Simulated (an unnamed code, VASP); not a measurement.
## Two plane-wave programs on Te

```
Te
1.0
     2.29498    1.32501    1.74479
    -2.29498    1.32501    1.74479
     0.00000   -2.65001    1.74479
Te
1
Direct
  0.50000 0.50000 0.50000
```

Alike in both runs: task single point; functional PBEsol; k mesh 15 × 15 × 15; occupations gaussian, width 0.15 eV; no spin polarisation.

```csv
,VASP,unnamed code
version,VASP 6.6.1,unnamed code
potentials or method,"VASP PAW PBE potentials, release 64 (Te)","scalar-relativistic, plane waves, PAW"
plane-wave cutoff (eV),500,420
valence electrons in the cell,6,16
```

```tsv
	VASP	unnamed code	unnamed code less VASP
gap on the k mesh at the Fermi level (eV)	none	none	-
pressure (GPa)	-1.3	-1.3	-0.03
traceless stress, the component that is largest in VASP (GPa)	0.22	0.22	+0.009
```

VASP's potentials were made for PBE, not for PBEsol. A gap of «none» marks a metal or a gap that the smearing closes. VASP's potentials hold 6 valence electrons a cell and the unnamed code's 16, so a difference there can come from the potentials and not from the codes.

Spin-orbit coupling is off throughout.

Run times:

- unnamed code: 6.1 s of wall time on 1 thread of an Arm Neoverse V2, started by `dft run input.yaml --threads 1 --pin off --max-ram 2048MiB --backend cpu --events-out ev --progress --plain --runs-dir out`.

Each run was timed once on a shared host, so it is rough. A run may also have computed things that aren't shown. The unnamed code was a development build.
